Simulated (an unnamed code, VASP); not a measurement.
# ZnSe in VASP and in the unnamed code

Contents of INCAR:

```
PREC = Accurate
ENCUT = 500
EDIFF = 1E-6
ISMEAR = 0
SIGMA = 0.01
LREAL = F
LASPH = T
NELM = 120
ALGO = Normal
ISIF = 2
LWAVE = F
LCHARG = T
LELF = T
LVHAR = T
NBANDS = 16
GGA_COMPAT = F
```

KPOINTS

```
regular mesh
0
Gamma
  8 8 8
```

POSCAR

```
ZnSe
1.0
    0.0000000000      2.7836763296      2.7836763296
    2.7836763296      0.0000000000      2.7836763296
    2.7836763296      2.7836763296      0.0000000000
Zn Se
1 1
Direct
    0.0000000000      0.0000000000      0.0000000000
    0.2500000000      0.2500000000      0.2500000000
```

Input for the unnamed code:

```yaml
crystal:
  lattice:
    - [0.0, 2.7836763296, 2.7836763296]
    - [2.7836763296, 0.0, 2.7836763296]
    - [2.7836763296, 2.7836763296, 0.0]
  atoms:
    - { symbol: Zn, position: [0.0, 0.0, 0.0] }
    - { symbol: Se, position: [0.25, 0.25, 0.25] }
basis:
  ecutwfc: 420
kpoints:
  mp_grid: { grid: [8, 8, 8] }
  band_path:
    path:
      - [0.0, 0.0, 0.0]
      - [0.0, 0.0, 0.0]
      - [0.5, 0.5, 0.0]
      - [0.5, 0.5, 0.5]
      - [0.0053164302, 0.0053164302, 0.0]
      - [-0.0053164302, -0.0053164302, 0.0]
      - [0.0061388848, 0.0061388848, 0.0061388848]
      - [-0.0061388848, -0.0061388848, -0.0061388848]
      - [0.0053164302, 0.0053164302, 0.0]
      - [-0.0053164302, -0.0053164302, 0.0]
      - [0.5053164302, 0.5053164302, 0.0]
      - [0.4946835698, 0.4946835698, 0.0]
      - [0.5, 0.5053164302, 0.0053164302]
      - [0.5, 0.4946835698, -0.0053164302]
      - [0.5061388848, 0.5061388848, 0.5061388848]
      - [0.4938611152, 0.4938611152, 0.4938611152]
      - [0.4962407162, 0.5037592838, 0.5]
      - [0.5037592838, 0.4962407162, 0.5]
    npoints: 1
hamiltonian:
  xc: lda
  pseudopotentials: { kind: paw, paw: { folder: soft_1 } }
scf:
  occupations: { method: fixed }
  n_extra_bands: 5
output:
  forces: true
  stress: true
  eigenvalues: true
```

Alike in both runs: task single point; functional LDA; k mesh 8 × 8 × 8; no spin polarisation.

|  | VASP | unnamed code |
| --- | --- | --- |
| version | VASP 6.6.1 | unnamed code |
| potentials or method | VASP PAW LDA potentials, release 64 (Zn, Se), cutoff 500 eV | scalar-relativistic, plane waves, PAW |
| occupations | gaussian, width 0.01 eV | fixed |
| valence electrons in the cell | 18 | 28 |

|  | VASP | unnamed code | unnamed code less VASP |
| --- | --- | --- | --- |
| gap on the k mesh at the Fermi level (eV) | 1.29 | 1.25 | -0.044 |
| least direct gap on the mesh (eV) | 1.29 | 1.25 | -0.044 |
| pressure (GPa) | 0.4 | 0.0 | -0.37 |

LDA's correlation is that of Perdew and Zunger in VASP and of Perdew and Wang (1992) in the unnamed code. VASP's potentials hold 18 valence electrons a cell and the unnamed code's 28, so a difference there can come from the potentials and not from the codes.

Cost of the runs:

- unnamed code: 1.2 s of wall time on 4 threads of an Intel Xeon Platinum 8259CL (Skylake/Cascade Lake), started by `dft run input.yaml --threads 4 --pin off --max-ram 10240MiB --backend cpu --events-out ev --progress --plain --runs-dir out`.

Each run was timed once on a shared host, so it is rough. A time includes anything else that the run computed. The unnamed code was a development build.
